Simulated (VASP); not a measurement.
# Si (I4_1/amd) in VASP: further runs, part 2 of 2

VASP 6.6.1.

## 4. Single point, LDA (strain +0.000 along x and y, -0.050 along z)

INCAR reads:

```
SYSTEM = Si
ALGO = Normal ; EDIFF = 1E-6
ENCUT = 520 ; GGA = CA
ISIF = 2 ; ISMEAR = 0
LASPH = .True. ; LCHARG = .True.
LELF = .True. ; LREAL = .False.
LVHAR = .True. ; LWAVE = .False.
NBANDS = 11 ; NELM = 60
PREC = Accurate ; SIGMA = 0.15
```

KPOINTS reads:

```
k-points
0
Gamma
  26 26 26
  0 0 0
```

POSCAR reads:

```
Si
1.0
   -2.3824154513      2.3824154513      1.2400342740
    2.3824154513     -2.3824154513      1.2400342740
    2.3824154513      2.3824154513     -1.2400342740
Si
2
Direct
    0.2500000000      0.7500000000      0.5000000000
    0.5000000000      0.5000000000      0.0000000000
```

Potentials or basis: VASP PAW LDA potentials, release 64 (Si).

Started as:

```console
cat potpaw_LDA.64/Si/POTCAR > POTCAR
mpirun -np 1 vasp_std > vasp.out
```

OUTCAR:

```text
SYSTEM = Si
   EDIFF = 1E-6
   ENCUT = 520
   GGA = CA
   ISIF = 2
   ISMEAR = 0
   LASPH = .True.
   LREAL = .False.
   NELM = 60
   PREC = Accurate

 ion  position               nearest neighbor table
   1  0.250  0.750  0.500-   2 2.46   2 2.46   2 2.46   2 2.46   2 3.02   2 3.02   2 3.02   2 3.02

   2  0.500  0.500  0.000-   1 2.46   1 2.46   1 2.46   1 2.46   1 3.02   1 3.02   1 3.02   1 3.02

  LATTYP: Found a body centered tetragonal cell.
 ALAT       =     4.7648309026
 C/A-ratio  =     0.5204945566

  Lattice vectors:

 A1 = (  -2.3824154513,   2.3824154513,   1.2400342740)
 A2 = (   2.3824154513,  -2.3824154513,   1.2400342740)
 A3 = (   2.3824154513,   2.3824154513,  -1.2400342740)

Analysis of symmetry for initial positions (statically):
=====================================================================
 Subroutine PRICEL returns:
 Original cell was already a primitive cell.

 Routine SETGRP: Setting up the symmetry group for a
 body centered tetragonal supercell.

 Subroutine GETGRP returns: Found 16 space group operations
 (whereof  8 operations were pure point group operations)
 out of a pool of 16 trial point group operations.

The static configuration has the point symmetry D_2d.
 The point group associated with its full space group is D_4h.

Analysis of symmetry for dynamics (positions and initial velocities):
=====================================================================
 Subroutine PRICEL returns:
 Original cell was already a primitive cell.

 Routine SETGRP: Setting up the symmetry group for a
 body centered tetragonal supercell.

 Subroutine GETGRP returns: Found 16 space group operations
 (whereof  8 operations were pure point group operations)
 out of a pool of 16 trial point group operations.

The dynamic configuration has the point symmetry D_2d.
 The point group associated with its full space group is D_4h.

 Subroutine INISYM returns: Found 16 space group operations
[... 122 lines left out ...]
   GGA     = CA    functional components
   LHFCALC =     F    Hartree Fock is set to
   AEXX    =    0.0000 exact exchange contribution
   IVDW    =     0    specifies the selected vdW correction
   LEPSILON=     F    determine dielectric tensor
   LRPA    =     F    only Hartree local field effects (RPA)
 non-spin polarized calculation
 Gauss-broadening in eV      SIGMA  =   0.15
  energy-cutoff  :      520.00
  volume of cell :       28.15
 maximum number of plane-waves:       780
   NGX = 13   NGY = 13   NGZ = 13

 number of electron       7.9999999 magnetization

 Free energy of the ion-electron system (eV)
  ---------------------------------------------------
  ext. energy  EPLUGINS =         0.00000000
  ---------------------------------------------------
  free energy    TOTEN  =       -11.45592716 eV

  energy without entropy =      -11.44805841  energy(sigma->0) =      -11.45199278

 E-fermi :  10.1363     XC(G=0): -11.3069

 val. band max:       10.1264921268   @ k =  -0.1154  -0.4615   0.0769
 cond. band min:      10.1382378998   @ k =  -0.1923   0.4231   0.1538
 fundamental gap:      0.0117457730
 Fermi energy:        10.1363236632

 k-point     1 :       0.0000    0.0000    0.0000
  band No.  band energies     occupation
      1      -4.2592      2.00000
      2       7.1623      2.00000
      3       7.1623      2.00000
      4       7.4584      2.00000
      5      11.2278      0.00000
      6      17.9475      0.00000
      7      18.9881      0.00000
      8      18.9881      0.00000
      9      20.2177      0.00000
     10      21.4587      0.00000
     11      22.0830      0.00000
[... 309 lines left out ...]
 k-point    24 :       0.3846    0.0385    0.0000
  band No.  band energies     occupation
      1       0.8119      2.00000
      2       5.6375      2.00000
      3       7.2686      2.00000
      4       8.5044      2.00000
      5       9.6128      2.00000
      6      11.8411      0.00000
      7      14.9280      0.00000
      8      15.8176      0.00000
      9      17.0776      0.00000
     10      19.4936      0.00000
     11      23.2889      0.00000

 [... further k-points ...]

------------------------ aborting loop because EDIFF is reached ----------------------------------------

  FORCE on cell =-STRESS in cart. coord.  units (eV):
  Direction    XX          YY          ZZ          XY          YZ          ZX
  --------------------------------------------------------------------------------------
  -------------------------------------------------------------------------------------
  Total        0.7268515      0.7268515      2.1161867      0.0000000      0.0000000      0.0000000
  in kB       41.3644832     41.3644832    120.4303355      0.0000000      0.0000000      0.0000000
  external PRESSURE =      67.7197673 kB  Pullay stress =       0.0000000 kB

 VOLUME and BASIS-vectors are now :
 -----------------------------------------------------------------------------
  energy-cutoff  :      520.00
  volume of cell :       28.15
      direct lattice vectors                 reciprocal lattice vectors
    -2.382415451  2.382415451  1.240034274     0.000000000  0.209871036  0.403214661
     2.382415451 -2.382415451  1.240034274     0.209871036  0.000000000  0.403214661
     2.382415451  2.382415451 -1.240034274     0.209871036  0.209871036  0.000000000

 POSITION                                       TOTAL-FORCE (eV/Angst)
 -----------------------------------------------------------------------------------
      2.38242      0.00000      0.62002         0.000000      0.000000      0.000000
      0.00000      0.00000      1.24003        -0.000000     -0.000000     -0.000000
 -----------------------------------------------------------------------------------
    total drift:                                0.000000      0.000000      0.000000

  FREE ENERGIE OF THE ION-ELECTRON SYSTEM (eV)
  ---------------------------------------------------
  free  energy   TOTEN  =       -11.4559271551 eV

  energy  without entropy=      -11.4480584107  energy(sigma->0) =      -11.45199278
```

OSZICAR:

```text
N       E                     dE             d eps       ncg     rms          rms(c)
DAV:   1     0.388103780097E+01    0.38810E+01   -0.33799E+03 29268   0.609E+02
DAV:   2    -0.110769552053E+02   -0.14958E+02   -0.14413E+02 38142   0.838E+01
DAV:   3    -0.114856666490E+02   -0.40871E+00   -0.40606E+00 37949   0.114E+01
DAV:   4    -0.114873592758E+02   -0.16926E-02   -0.16924E-02 35578   0.918E-01
DAV:   5    -0.114873668013E+02   -0.75255E-05   -0.75256E-05 36756   0.553E-02    0.479E+00
DAV:   6    -0.114683743269E+02    0.18992E-01   -0.94594E-04 34409   0.188E-01    0.275E+00
DAV:   7    -0.114559830210E+02    0.12391E-01   -0.23780E-03 32504   0.292E-01    0.177E-01
DAV:   8    -0.114559277048E+02    0.55316E-04   -0.34921E-05 41272   0.405E-02    0.207E-02
DAV:   9    -0.114559271551E+02    0.54963E-06   -0.49750E-07 24390   0.470E-03
   1 F= -.11455927E+02 E0= -.11451993E+02  d E =-.786874E-02
```

stdout:

```text
POSCAR found type information on POSCAR Si
 POSCAR found :  1 types and       2 ions
 scaLAPACK will be used
 LDA part: xc-table for (Slater(with rela. corr.)+CA(PZ))
 , standard interpolation
 POSCAR, INCAR and KPOINTS ok, starting setup
 FFT: planning ... GRIDC
 FFT: planning ... GRID_SOFT
 FFT: planning ... GRID
 WAVECAR not read
 entering main loop
```

Wall time 2 min (1 thread of Intel Xeon 6975P-C (Granite Rapids), shared host); peak memory 0.4 GiB.

Results:

```yaml
Free_energy: -11.4559 eV
Pressure: 6.8 GPa
Band_gap_on_the_k_mesh: zero (bands 4 and 5 overlap by 6.39 eV)
```

Caveat: the cell differs from its parent crystal (strain +0.000 along x and y, -0.050 along z); the stress differs along the axes, from 4 to 12 GPa.

## 5. Single point, LDA (strain -0.025 along x and y, +0.000 along z)

INCAR reads:

```
SYSTEM = Si
PREC     = Accurate       ! precision mode
ENCUT    = 520            ! plane-wave cutoff, eV
EDIFF    = 1E-6           ! SCF threshold, eV
ISMEAR   = 0              ! smearing method
SIGMA    = 0.15           ! smearing width, eV
LREAL    = .FALSE.        ! projectors in reciprocal space
LASPH    = .TRUE.         ! aspherical terms in the spheres
NELM     = 60             ! most SCF steps
ALGO     = Normal         ! electronic algorithm
ISIF     = 2              ! what is computed and relaxed
LWAVE    = .FALSE.        ! write WAVECAR
LCHARG   = .TRUE.         ! write CHGCAR
LELF     = .TRUE.         ! ELF
LVHAR    = .TRUE.       
NBANDS   = 11             ! bands
```

KPOINTS reads:

```
regular mesh
0
G
  26 26 26
  0 0 0
```

POSCAR reads:

```
Si
1.0
   -2.3228550650      2.3228550650      1.3052992358
    2.3228550650     -2.3228550650      1.3052992358
    2.3228550650      2.3228550650     -1.3052992358
Si
2
Direct
    0.2500000000      0.7500000000      0.5000000000
    0.5000000000      0.5000000000      0.0000000000
```

Potentials or basis: VASP PAW LDA potentials, release 64 (Si).

Started as:

```console
cat potpaw_LDA.64/Si/POTCAR > POTCAR
mpirun -np 1 vasp_std > vasp.out
```

OUTCAR:

```text
SYSTEM = Si
   PREC = Accurate
   ENCUT = 520
   EDIFF = 1E-6
   ISMEAR = 0
   LREAL = .FALSE.
   LASPH = .TRUE.
   NELM = 60
   ISIF = 2

 ion  position               nearest neighbor table
   1  0.250  0.750  0.500-   2 2.41   2 2.41   2 2.41   2 2.41   2 3.04   2 3.04   2 3.04   2 3.04

   2  0.500  0.500  0.000-   1 2.41   1 2.41   1 2.41   1 2.41   1 3.04   1 3.04   1 3.04   1 3.04

  LATTYP: Found a body centered tetragonal cell.
 ALAT       =     4.6457101300
 C/A-ratio  =     0.5619374430

  Lattice vectors:

 A1 = (  -2.3228550650,   2.3228550650,   1.3052992358)
 A2 = (   2.3228550650,  -2.3228550650,   1.3052992358)
 A3 = (   2.3228550650,   2.3228550650,  -1.3052992358)

Analysis of symmetry for initial positions (statically):
=====================================================================
 Subroutine PRICEL returns:
 Original cell was already a primitive cell.

 Routine SETGRP: Setting up the symmetry group for a
 body centered tetragonal supercell.

 Subroutine GETGRP returns: Found 16 space group operations
 (whereof  8 operations were pure point group operations)
 out of a pool of 16 trial point group operations.

The static configuration has the point symmetry D_2d.
 The point group associated with its full space group is D_4h.

Analysis of symmetry for dynamics (positions and initial velocities):
=====================================================================
 Subroutine PRICEL returns:
 Original cell was already a primitive cell.

 Routine SETGRP: Setting up the symmetry group for a
 body centered tetragonal supercell.

 Subroutine GETGRP returns: Found 16 space group operations
 (whereof  8 operations were pure point group operations)
 out of a pool of 16 trial point group operations.

The dynamic configuration has the point symmetry D_2d.
 The point group associated with its full space group is D_4h.

 Subroutine INISYM returns: Found 16 space group operations
 (whereof  8 operations are pure point group operations),
 and found     1 'primitive' translations

[... 124 lines left out ...]
   LRPA    =     F    only Hartree local field effects (RPA)
 non-spin polarized calculation
 Gauss-broadening in eV      SIGMA  =   0.15
  energy-cutoff  :      520.00
  volume of cell :       28.17
 maximum number of plane-waves:       777
   NGX = 13   NGY = 13   NGZ = 13

 number of electron       8.0000000 magnetization

 Free energy of the ion-electron system (eV)
  ---------------------------------------------------
  ext. energy  EPLUGINS =         0.00000000
  ---------------------------------------------------
  free energy    TOTEN  =       -11.47145654 eV

  energy without entropy =      -11.46407025  energy(sigma->0) =      -11.46776340

 E-fermi :  10.1549     XC(G=0): -11.3046

 val. band max:       10.1542659108   @ k =   0.3077   0.0769   0.0769
 cond. band min:      10.1589279297   @ k =  -0.0769   0.1154   0.0385
 fundamental gap:      0.0046620189
 Fermi energy:        10.1549083645

 k-point     1 :       0.0000    0.0000    0.0000
  band No.  band energies     occupation
      1      -4.2461      2.00000
      2       7.6141      2.00000
      3       7.6141      2.00000
      4       8.6222      2.00000
      5      11.4898      0.00000
      6      17.8562      0.00000
      7      19.6609      0.00000
      8      19.7128      0.00000
      9      19.7128      0.00000
     10      20.5621      0.00000
     11      21.2195      0.00000
[... 309 lines left out ...]
 k-point    24 :       0.3846    0.0385   -0.0000
  band No.  band energies     occupation
      1       0.4480      2.00000
      2       5.0445      2.00000
      3       7.5064      2.00000
      4       8.2465      2.00000
      5       9.4533      2.00000
      6      11.5354      0.00000
      7      14.8313      0.00000
      8      16.1753      0.00000
      9      17.7015      0.00000
     10      19.7276      0.00000
     11      24.0441      0.00000

 [... further k-points ...]

------------------------ aborting loop because EDIFF is reached ----------------------------------------

  FORCE on cell =-STRESS in cart. coord.  units (eV):
  Direction    XX          YY          ZZ          XY          YZ          ZX
  --------------------------------------------------------------------------------------
  -------------------------------------------------------------------------------------
  Total        1.4644546      1.4644546      0.8063157      0.0000000      0.0000000      0.0000000
  in kB       83.2860377     83.2860377     45.8565538      0.0000000      0.0000000      0.0000000
  external PRESSURE =      70.8095431 kB  Pullay stress =       0.0000000 kB

 VOLUME and BASIS-vectors are now :
 -----------------------------------------------------------------------------
  energy-cutoff  :      520.00
  volume of cell :       28.17
      direct lattice vectors                 reciprocal lattice vectors
    -2.322855065  2.322855065  1.305299236     0.000000000  0.215252345  0.383053928
     2.322855065 -2.322855065  1.305299236     0.215252345  0.000000000  0.383053928
     2.322855065  2.322855065 -1.305299236     0.215252345  0.215252345  0.000000000

 POSITION                                       TOTAL-FORCE (eV/Angst)
 -----------------------------------------------------------------------------------
      2.32286      0.00000      0.65265        -0.000000      0.000000     -0.000000
      0.00000      0.00000      1.30530         0.000000     -0.000000      0.000000
 -----------------------------------------------------------------------------------
    total drift:                                0.000000      0.000000      0.000000

  FREE ENERGIE OF THE ION-ELECTRON SYSTEM (eV)
  ---------------------------------------------------
  free  energy   TOTEN  =       -11.4714565442 eV

  energy  without entropy=      -11.4640702529  energy(sigma->0) =      -11.46776340
```

OSZICAR:

```text
N       E                     dE             d eps       ncg     rms          rms(c)
DAV:   1     0.413658824894E+01    0.41366E+01   -0.34216E+03 29260   0.612E+02
DAV:   2    -0.111004643596E+02   -0.15237E+02   -0.14695E+02 37595   0.841E+01
DAV:   3    -0.115126597844E+02   -0.41220E+00   -0.40906E+00 38044   0.115E+01
DAV:   4    -0.115144011192E+02   -0.17413E-02   -0.17410E-02 35398   0.925E-01
DAV:   5    -0.115144088730E+02   -0.77538E-05   -0.77538E-05 36988   0.562E-02    0.485E+00
DAV:   6    -0.114872882583E+02    0.27121E-01   -0.54587E-03 34308   0.346E-01    0.281E+00
DAV:   7    -0.114715496135E+02    0.15739E-01   -0.11501E-02 33409   0.526E-01    0.190E-01
DAV:   8    -0.114714725193E+02    0.77094E-04   -0.96943E-04 34265   0.176E-01    0.469E-02
DAV:   9    -0.114714564214E+02    0.16098E-04   -0.26978E-05 36673   0.294E-02    0.347E-02
DAV:  10    -0.114714565442E+02   -0.12281E-06   -0.15638E-06 28862   0.815E-03
   1 F= -.11471457E+02 E0= -.11467763E+02  d E =-.738629E-02
```

stdout:

```text
POSCAR found type information on POSCAR Si
 POSCAR found :  1 types and       2 ions
 scaLAPACK will be used
 LDA part: xc-table for (Slater(with rela. corr.)+CA(PZ))
 , standard interpolation
 POSCAR, INCAR and KPOINTS ok, starting setup
 FFT: planning ... GRIDC
 FFT: planning ... GRID_SOFT
 FFT: planning ... GRID
 WAVECAR not read
 entering main loop
```

Run time: 2.1 min. Hardware: 1 thread of Intel Xeon 6975P-C (Granite Rapids), shared host; peak memory 0.4 GiB.

What came out:

- Free energy: -11.4715 eV
- Pressure: 7.1 GPa
- Band gap on the k mesh: zero (bands 4 and 5 overlap by 7.32 eV)

Caveat: the cell differs from its parent crystal (strain -0.025 along x and y, +0.000 along z); the cell stands under pressure.

## 6. Summary

| cell | gap on the mesh (eV) | pressure (GPa) |
| --- | --- | --- |
| a = 3.523 Å, angles 97.5, 97.5, 137.6°, 2 atoms | none | 10.6 |
| a = 3.482 Å, angles 98.9, 98.9, 133.6°, 2 atoms | none | 9.9 |
| a = 3.590 Å, angles 96.9, 96.9, 139.6°, 2 atoms | none | 6.8 |
| a = 3.535 Å, angles 97.8, 97.8, 136.7°, 2 atoms | none | 7.1 |

Alike in all rows: task single point; level LDA; potentials or basis VASP PAW LDA potentials, release 64 (Si); no spin polarisation; k mesh 26 × 26 × 26; cutoff (eV) 520; smearing gaussian 0.15 eV.

Caveats: the cell stands under pressure (at least some runs); the stress differs along the axes, from 2 to 14 GPa (at least some runs); the stress differs along the axes, from 4 to 12 GPa (at least some runs).

Absolute energies hang on the potentials; compare differences alone.
